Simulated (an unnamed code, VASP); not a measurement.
## One calculation of Si12CO, two programs

INCAR

```
SYSTEM = Si12CO
  ALGO = Normal
  DIPOL = 0.5 0.5 0.294
  EDIFF = 1E-6
  ENCUT = 520
  GGA = PE
  GGA_COMPAT = .FALSE.
  IDIPOL = 3
  ISIF = 2
  ISMEAR = 0
  LASPH = .TRUE.
  LCHARG = .TRUE.
  LDIPOL = .TRUE.
  LELF = .TRUE.
  LREAL = .FALSE.
  LVACPOTAV = .TRUE.
  LVHAR = .TRUE.
  LWAVE = .FALSE.
  NBANDS = 42
  NELM = 120
  NELMDL = -8
  PREC = Accurate
  SIGMA = 0.05
```

KPOINTS

```
k-points
0
G
  4 5 1
  0 0 0
```

Contents of POSCAR:

```
Si12CO
1.0
    7.7350711403      0.0000000000      0.0000000000
    0.0000000000      5.4695212563      0.0000000000
    0.0000000000      0.0000000000     21.7238421161
Si C O
12 1 1
Direct
    0.2500000000      0.0000000000      0.1841294914
    0.7500000000      0.0000000000      0.1841294914
    0.0000000000      0.2500000000      0.1841294914
    0.5000000000      0.2500000000      0.1841294914
    0.0000000000      0.5024402206      0.2710384099
    0.5000000000      0.5024402206      0.2710384099
    0.2500000000      0.7475597794      0.2710384099
    0.7500000000      0.7475597794      0.2710384099
    0.2500000000      0.0098635024      0.3555467801
    0.7500000000      0.0098635024      0.3555467801
    0.0000000000      0.2401364976      0.3555467801
    0.5000000000      0.2401364976      0.3555467801
    0.0000000000      0.0098635024      0.4222937207
   -0.0119162189     -0.1730322171      0.4489924970
```

Input for the unnamed code:

```yaml
crystal:
  lattice:
    - [7.7350711403, 0.0, 0.0]
    - [0.0, 5.4695212563, 0.0]
    - [0.0, 0.0, 21.7238421161]
  atoms:
    - { symbol: Si, position: [0.25, 0.0, 0.1841294914] }
    - { symbol: Si, position: [0.75, 0.0, 0.1841294914] }
    - { symbol: Si, position: [0.0, 0.25, 0.1841294914] }
    - { symbol: Si, position: [0.5, 0.25, 0.1841294914] }
    - { symbol: Si, position: [0.0, 0.5024402206, 0.2710384099] }
    - { symbol: Si, position: [0.5, 0.5024402206, 0.2710384099] }
    - { symbol: Si, position: [0.25, 0.7475597794, 0.2710384099] }
    - { symbol: Si, position: [0.75, 0.7475597794, 0.2710384099] }
    - { symbol: Si, position: [0.25, 0.0098635024, 0.3555467801] }
    - { symbol: Si, position: [0.75, 0.0098635024, 0.3555467801] }
    - { symbol: Si, position: [0.0, 0.2401364976, 0.3555467801] }
    - { symbol: Si, position: [0.5, 0.2401364976, 0.3555467801] }
    - { symbol: C, position: [0.0, 0.0098635024, 0.4222937207] }
    - { symbol: O, position: [-0.0119162189, -0.1730322171, 0.448992497] }
basis:
  ecutwfc: 420
kpoints:
  mp_grid: { grid: [4, 5, 1] }
hamiltonian:
  xc: pbe
  pseudopotentials: { kind: paw, paw: { folder: soft_1 } }
scf:
  occupations: { method: gaussian, width: 0.05 }
output:
  forces: true
  eigenvalues: true
efield:
  axis: 3
  dipole_correction: true
  ramp_width: 0.04
```

Alike in both runs: task single point; functional PBE; k mesh 4 × 5 × 1; occupations gaussian, width 0.05 eV; no spin polarisation.

```csv
,VASP,unnamed code
version,VASP 6.6.1,unnamed code
potentials or method,"VASP PAW PBE potentials, release 64 (Si, C, O)","scalar-relativistic, plane waves, PAW"
plane-wave cutoff (eV),520,420
valence electrons in the cell,58,58
```

```tsv
	VASP	unnamed code	unnamed code less VASP
gap on the k mesh at the Fermi level (eV)	none	none	-
rms of the force components (eV/Å)	0.601	0.477	-0.1238
work function, face that differs most (eV)	4.85	4.84	-0.013
```

Atom by atom the forces differ by 0.175 eV/Å (rms over components). A gap of «none» marks a metal or a gap that the smearing closes. With one functional, cell and mesh, what is left measures potentials, basis and numerics.

Noted on VASP's run: the standard files for N, O and F lose accuracy on very short bonds.

How long it took:

|  | unnamed code | VASP |
| --- | --- | --- |
| wall time | 20 s | not given |
| run on | 1 thread | 1 core |
| processor | AMD EPYC 9R45 (Zen 5) | virtual AMD Turin |
| launch command | `dft run input.yaml --threads 1 --pin off --max-ram 3072MiB --backend cpu --events-out ev --progress --plain --runs-dir out` | `mpirun -np 1 vasp_std > vasp.out` |

Each time is that of a single run on a shared host, so it is rough. A time includes anything else that the run computed. The unnamed code was a development build. These times show the scale of the cost.
